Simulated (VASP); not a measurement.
# TiO2 (P4_2/mnm) in VASP: further runs

Runs on TiO2. Level: LDA. Tasks: single point, relaxation of cell and atoms.

All numbers are computed with VASP 6.6.1; they aren't measurements. Logs are shortened: lines on timing, memory, paths and dates and some standing lists are left out, and cuts for length are marked.

## 1. The cell of the first run

Symmetry: P4_2/mnm, No. 136, tetragonal system. The conventional cell has a = 4.548 Å, b = 4.548 Å, c = 2.917 Å, α = 90.00°, β = 90.00°, γ = 90.00°. Ti (site symmetry mmm) has 6 O at 1.93 to 1.96 Å within 2.6 Å. Within 2.6 Å of O (site symmetry m2m) lie 3 Ti at 1.93 to 1.96 Å and 1 O at 2.52 Å.

## 2. Single point, LDA

INCAR reads:

```
PREC     = Accurate       # precision mode
ENCUT    = 520            # plane-wave cutoff, eV
EDIFF    = 1E-6           # SCF threshold, eV
ISMEAR   = 0              # smearing method
SIGMA    = 0.02           # smearing width, eV
LREAL    = F              # projectors in reciprocal space
LASPH    = T              # aspherical terms in the spheres
NELM     = 80             # most SCF steps
ALGO     = Normal         # electronic algorithm
ISIF     = 2              # what is computed and relaxed
LWAVE    = F              # write WAVECAR
LCHARG   = F              # write CHGCAR
GGA      = CA             # functional
NBANDS   = 33             # bands
```

KPOINTS reads:

```
Automatic mesh
0
Gamma
  6 6 10
```

POSCAR reads:

```
TiO2
1.0
    4.5481520280      0.0000000000      0.0000000000
    0.0000000000      4.5481520280      0.0000000000
    0.0000000000      0.0000000000      2.9171325680
Ti O
2 4
Direct
    0.5000000000      0.5000000000      0.0000000000
    0.0000000000      0.0000000000      0.5000000000
    0.6960303858      0.6960303858      0.5000000000
    0.8039696142      0.1960303858      0.0000000000
    0.1960303858      0.8039696142      0.0000000000
    0.3039696142      0.3039696142      0.5000000000
```

Potentials or basis: VASP PAW LDA potentials, release 64 (Ti_sv, O).

The run is started by

```
$ cat potpaw_LDA.64/Ti_sv/POTCAR potpaw_LDA.64/O/POTCAR > POTCAR
$ mpirun -np 1 vasp_std > vasp.out
```

OUTCAR:

```text
PREC = Accurate
   ENCUT = 520
   EDIFF = 1E-6
   ISMEAR = 0
   LREAL = F
   LASPH = T
   NELM = 80
   ISIF = 2
   GGA = CA

 ion  position               nearest neighbor table
   1  0.500  0.500  0.000-   3 1.93   6 1.93   3 1.93   6 1.93   5 1.96   4 1.96
   2  0.000  0.000  0.500-   4 1.93   5 1.93   4 1.93   5 1.93   3 1.96   6 1.96
   3  0.696  0.696  0.500-   1 1.93   1 1.93   2 1.96
   4  0.804  0.196  0.000-   2 1.93   2 1.93   1 1.96
   5  0.196  0.804  0.000-   2 1.93   2 1.93   1 1.96
   6  0.304  0.304  0.500-   1 1.93   1 1.93   2 1.96

  LATTYP: Found a simple tetragonal cell.
 ALAT       =     4.5481520280
 C/A-ratio  =     0.6413885354

  Lattice vectors:

 A1 = (   4.5481520280,   0.0000000000,   0.0000000000)
 A2 = (   0.0000000000,   4.5481520280,   0.0000000000)
 A3 = (   0.0000000000,   0.0000000000,   2.9171325680)

Analysis of symmetry for initial positions (statically):
=====================================================================
 Subroutine PRICEL returns:
 Original cell was already a primitive cell.

 Routine SETGRP: Setting up the symmetry group for a
 simple tetragonal supercell.

 Subroutine GETGRP returns: Found 16 space group operations
 (whereof  8 operations were pure point group operations)
 out of a pool of 16 trial point group operations.

The static configuration has the point symmetry D_2h.
 The point group associated with its full space group is D_4h.

Analysis of symmetry for dynamics (positions and initial velocities):
=====================================================================
 Subroutine PRICEL returns:
 Original cell was already a primitive cell.

 Routine SETGRP: Setting up the symmetry group for a
 simple tetragonal supercell.

 Subroutine GETGRP returns: Found 16 space group operations
 (whereof  8 operations were pure point group operations)
 out of a pool of 16 trial point group operations.

The dynamic configuration has the point symmetry D_2h.
 The point group associated with its full space group is D_4h.

 Subroutine INISYM returns: Found 16 space group operations
 (whereof  8 operations are pure point group operations),
 and found     1 'primitive' translations

----------------------------------------------------------------------------------------

                                     Primitive cell

  volume of cell :      60.3429

  direct lattice vectors                    reciprocal lattice vectors
     4.548152028  0.000000000  0.000000000     0.219869519  0.000000000  0.000000000
     0.000000000  4.548152028  0.000000000     0.000000000  0.219869519  0.000000000
     0.000000000  0.000000000  2.917132568     0.000000000  0.000000000  0.342802384

  length of vectors
     4.548152028  4.548152028  2.917132568     0.219869519  0.219869519  0.342802384

  position of ions in fractional coordinates (direct lattice)
     0.500000000  0.500000000  0.000000000
     0.000000000  0.000000000  0.500000000
     0.696030386  0.696030386  0.500000000
     0.803969614  0.196030386  0.000000000
     0.196030386  0.803969614  0.000000000
     0.303969614  0.303969614  0.500000000

  ion indices of the primitive-cell ions
   primitive index   ion index
                 1           1
                 2           2
                 3           3
                 4           4
                 5           5
                 6           6

----------------------------------------------------------------------------------------

 KPOINTS: Automatic mesh

Automatic generation of k-mesh.
 Grid dimensions read from file:
 generate k-points for:    6    6   10

 Generating k-lattice:

  Cartesian coordinates                     Fractional coordinates (reciprocal lattice)
     0.036644920  0.000000000  0.000000000     0.166666667  0.000000000  0.000000000
     0.000000000  0.036644920  0.000000000     0.000000000  0.166666667  0.000000000
     0.000000000  0.000000000  0.034280238     0.000000000  0.000000000  0.100000000

  Length of vectors
     0.036644920  0.036644920  0.034280238

  Shift w.r.t. Gamma in fractional coordinates (k-lattice)
     0.000000000  0.000000000  0.000000000

 Subroutine IBZKPT returns following result:
 ===========================================

 Found     60 irreducible k-points:

 Following reciprocal coordinates:
            Coordinates               Weight
  0.000000  0.000000  0.000000      1.000000
  0.166667  0.000000  0.000000      4.000000
  0.333333  0.000000  0.000000      4.000000
  0.500000  0.000000  0.000000      2.000000
  0.166667  0.166667  0.000000      4.000000
  0.333333  0.166667  0.000000      8.000000
[... 16 lines left out ...]
  0.333333  0.000000  0.200000      8.000000
  0.500000  0.000000  0.200000      4.000000
 [... further k-points ...]
   k-points           NKPTS =     60   k-points in BZ     NKDIM =     60   number of bands    NBANDS=     33
   number of dos      NEDOS =    301   number of ions     NIONS =      6
   total plane-waves  NPLWV =  31104
   dimension x,y,z NGX =    36 NGY =   36 NGZ =   24
   dimension x,y,z NGXF=    72 NGYF=   72 NGZF=   48
   ions per type =               2   4
   NGX,Y,Z   is equivalent  to a cutoff of  13.16, 13.16, 13.68 a.u.
   NGXF,Y,Z  is equivalent  to a cutoff of  26.32, 26.32, 27.35 a.u.
 SYSTEM =  unknown system
   PREC   = accura    normal or accurate (medium, high low for compatibility)
   ISTART =      0    job   : 0-new  1-cont  2-samecut
   ICHARG =      2    charge: 1-file 2-atom 10-const
   ISPIN  =      1    spin polarized calculation?
   LNONCOLLINEAR =      F non collinear calculations
   LSORBIT =      F    spin-orbit coupling
   LASPH  =      T    aspherical Exc in radial PAW
   ENCUT  =  520.0 eV  38.22 Ry    6.18 a.u.   8.46  8.46  5.42*2*pi/ulx,y,z
   NELM   =     80;   NELMIN=  2; NELMDL= -5     # of ELM steps
   EDIFF  = 0.1E-05   stopping-criterion for ELM
   LREAL  =      F    real-space projection
   EDIFFG = 0.1E-04   stopping-criterion for IOM
   NSW    =      0    number of steps for IOM
   IBRION =     -1    ionic relax: 0-MD 1-quasi-New 2-CG
   NFREE  =      0    steps in history (QN), initial steepest desc. (CG)
   ISIF   =      2    stress and relaxation
   ISYM   =      2    0-nonsym 1-usesym 2-fastsym
   POTIM  = 0.5000    time-step for ionic-motion
   TEBEG  =    0.0;   TEEND  =   0.0 temperature during run
   PSTRESS=    0.0 pullay stress
   NELECT =      48.0000    total number of electrons
   NUPDOWN=      -1.0000    fix difference up-down
   EMIN   =  10.00;   EMAX   =-10.00  energy-range for DOS
   EFERMI =   0.00;   METHOD = LEGACY
   ISMEAR =     0;   SIGMA  =   0.02  broadening in eV -4-tet -1-fermi 0-gaus
   EFERMI_NEDOS =   21; number of points for ismear=-14 and -15
   IALGO  =     38    algorithm
   IMIX   =      4    mixing-type and parameters
     AMIX     =   0.40;   BMIX     =  1.00
     AMIX_MAG =   1.60;   BMIX_MAG =  1.00
  volume/ion in A,a.u.               =      10.06        67.87
  Fermi-wavevector in a.u.,A,eV,Ry     =   1.516864  2.866457 31.305309  2.300875
  Thomas-Fermi vector in A             =   2.626196
   LORBIT       =      0    0 simple, 1 ext, 2 COOP (PROOUT), +10 PAW based schemes
   GGA     = CA    functional components
   LHFCALC =     F    Hartree Fock is set to
   AEXX    =    0.0000 exact exchange contribution
   IVDW    =     0    specifies the selected vdW correction
   LEPSILON=     F    determine dielectric tensor
   LRPA    =     F    only Hartree local field effects (RPA)
 non-spin polarized calculation
 Gauss-broadening in eV      SIGMA  =   0.02
  energy-cutoff  :      520.00
  volume of cell :       60.34
 maximum number of plane-waves:      1640
 NGX is ok and might be reduce to    36

 number of electron      48.0000007 magnetization

 Free energy of the ion-electron system (eV)
  ---------------------------------------------------
  ext. energy  EPLUGINS =         0.00000000
  ---------------------------------------------------
  free energy    TOTEN  =       -58.77737881 eV

  energy without entropy =      -58.77737881  energy(sigma->0) =      -58.77737881

 E-fermi :   5.1436     XC(G=0): -12.1723

 val. band max:        4.9195312715   @ k =   0.0000   0.0000   0.0000
 cond. band min:       6.7489046894   @ k =   0.0000   0.0000   0.0000
 fundamental gap:      1.8293734179
 Fermi energy:         5.1435505754

 k-point     1 :       0.0000    0.0000    0.0000
  band No.  band energies     occupation
      1     -51.1581      2.00000
      2     -51.1359      2.00000
      3     -27.9046      2.00000
      4     -27.9046      2.00000
      5     -27.7084      2.00000
      6     -27.7084      2.00000
[... 25 lines left out ...]
     32      11.8197      0.00000
     33      11.8382      0.00000

 k-point     2 :       0.1667    0.0000    0.0000
  band No.  band energies     occupation
      1     -51.1566      2.00000
      2     -51.1374      2.00000
      3     -27.8937      2.00000
      4     -27.8926      2.00000
      5     -27.7219      2.00000
      6     -27.7207      2.00000
[... 25 lines left out ...]
     32      11.7169      0.00000
     33      11.7388      0.00000

 k-point     3 :       0.3333    0.0000    0.0000
  band No.  band energies     occupation
      1     -51.1525      2.00000
      2     -51.1414      2.00000
      3     -27.8643      2.00000
      4     -27.8611      2.00000
      5     -27.7563      2.00000
      6     -27.7530      2.00000
[... 25 lines left out ...]
     32      11.5109      0.00000
     33      11.5531      0.00000

 k-point     4 :       0.5000    0.0000    0.0000
  band No.  band energies     occupation
      1     -51.1470      2.00000
      2     -51.1470      2.00000
      3     -27.8357      2.00000
      4     -27.8357      2.00000
      5     -27.7831      2.00000
      6     -27.7831      2.00000
[... 673 lines left out ...]
     32      11.1084      0.00000
     33      11.3153      0.00000

 k-point    23 :       0.3333    0.0000    0.2000
  band No.  band energies     occupation
      1     -51.1337      2.00000
      2     -51.1247      2.00000
      3     -27.8732      2.00000
      4     -27.8496      2.00000
      5     -27.8142      2.00000
      6     -27.7977      2.00000
[... 25 lines left out ...]
     32      10.7034      0.00000
     33      11.3126      0.00000

 k-point    24 :       0.5000    0.0000    0.2000
  band No.  band energies     occupation
      1     -51.1291      2.00000
      2     -51.1291      2.00000
      3     -27.8641      2.00000
      4     -27.8641      2.00000
      5     -27.7883      2.00000
      6     -27.7883      2.00000
[... 25 lines left out ...]
     32      10.5229      0.00000
     33      11.7273      0.00000

 [... further k-points ...]
[... 5 lines left out ...]
  --------------------------------------------------------------------------------------
  -------------------------------------------------------------------------------------
  Total        0.4162005      0.4162005      0.5959145      0.0000000      0.0000000      0.0000000
  in kB       11.0506308     11.0506308     15.8222560      0.0000000      0.0000000      0.0000000
  external PRESSURE =      12.6411725 kB  Pullay stress =       0.0000000 kB

 VOLUME and BASIS-vectors are now :
 -----------------------------------------------------------------------------
  energy-cutoff  :      520.00
  volume of cell :       60.34
      direct lattice vectors                 reciprocal lattice vectors
     4.548152028  0.000000000  0.000000000     0.219869519  0.000000000  0.000000000
     0.000000000  4.548152028  0.000000000     0.000000000  0.219869519  0.000000000
     0.000000000  0.000000000  2.917132568     0.000000000  0.000000000  0.342802384

 POSITION                                       TOTAL-FORCE (eV/Angst)
 -----------------------------------------------------------------------------------
      2.27408      2.27408      0.00000         0.000000      0.000000      0.000000
      0.00000      0.00000      1.45857         0.000000      0.000000      0.000000
      3.16565      3.16565      1.45857         0.027238      0.027238     -0.000000
      3.65658      0.89158      0.00000        -0.027238      0.027238     -0.000000
      0.89158      3.65658      0.00000         0.027238     -0.027238      0.000000
      1.38250      1.38250      1.45857        -0.027238     -0.027238      0.000000
 -----------------------------------------------------------------------------------
    total drift:                               -0.000000      0.000000      0.000000

  FREE ENERGIE OF THE ION-ELECTRON SYSTEM (eV)
  ---------------------------------------------------
  free  energy   TOTEN  =       -58.7773788065 eV

  energy  without entropy=      -58.7773788065  energy(sigma->0) =      -58.77737881
```

It took 100 s on 1 thread of Intel Xeon Platinum 8488C (Sapphire Rapids), shared host; peak memory 0.21 GiB.

What came out:

```yaml
Free_energy: -58.7774 eV
Pressure: 1.3 GPa
Largest_force: 0.039 eV/Å
Band_gap_on_the_k_mesh: 1.83 eV
```

Forces on the atoms (eV/Å):
```
Ti   0.000  0.000  0.000
Ti   0.000  0.000  0.000
O    0.027  0.027  0.000
O   -0.027  0.027  0.000
O    0.027 -0.027  0.000
O   -0.027 -0.027  0.000
```

Stress tensor (GPa, compression positive):
```
1.11 0.00 0.00
0.00 1.11 0.00
0.00 0.00 1.58
```

Levels at points of the mesh, in eV from the valence-band top:
```
           k point  band 20  band 21  band 22  band 23  band 24  band 25  band 26  band 27  band 28  band 29
(0.00, 0.00, 0.00)    -2.01    -0.69    -0.47    -0.47     0.00     1.83     2.11     2.42     2.53     2.53
(0.50, 0.00, 0.00)    -3.17    -1.69    -1.69    -0.79    -0.79     2.55     2.55     3.11     3.11     3.68
(0.50, 0.50, 0.00)    -2.36    -1.31    -1.31    -1.11    -1.11     1.87     1.87     2.56     2.56     3.98
(0.00, 0.00, 0.50)    -2.85    -2.58    -2.58    -1.47    -1.47     3.05     3.05     3.29     3.29     3.77
(0.50, 0.00, 0.50)    -2.45    -2.15    -2.15    -1.11    -1.11     1.87     1.87     3.31     3.31     4.05
(0.50, 0.50, 0.50)    -2.82    -1.39    -1.39    -0.68    -0.68     2.62     2.62     3.25     3.25     3.34
```

[end of part 1 of 2]
